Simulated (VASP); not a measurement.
A run of VASP 6.6.1:

File INCAR:

```
SYSTEM = WS2
ALGO = Normal ; EDIFF = 1E-6
ENCUT = 500 ; GGA = PS
GGA_COMPAT = .FALSE. ; ISIF = 2
ISMEAR = 0 ; IVDW = 12
LASPH = .TRUE. ; LCHARG = .FALSE.
LREAL = .FALSE. ; LWAVE = .FALSE.
NBANDS = 20 ; NELM = 120
PREC = Accurate ; SIGMA = 0.05
```

The input KPOINTS:

```
k-points
0
G
  12 12 2
  0 0 0
```

File POSCAR:

```
WS2
1.0
    3.2020365102      0.0000000000      0.0000000000
   -1.6010182551      2.7730449616      0.0000000000
    0.0000000000      0.0000000000     17.3609741392
W S
1 2
Direct
    0.3307549324      0.6615098648      0.0000000000
    0.6740592623      0.3481185245      0.9071511715
    0.6740592623      0.3481185245      0.0928488285
```

Potentials or basis: VASP PAW PBE potentials, release 64 (W_sv, S).

Run with:

```console
$ cat potpaw_PBE.64/W_sv/POTCAR potpaw_PBE.64/S/POTCAR > POTCAR
$ mpirun -np 1 vasp_std > vasp.out
```

Hardware: 1 thread of Oxide Virtual Turin-like Processor (shared host).

How long does it take, and how much memory?

Run time: 7.5 min on 1 thread of Oxide Virtual Turin-like Processor, with other jobs on the host, peak memory 0.38 GiB. Counts: scf iterations 22, k points 86.
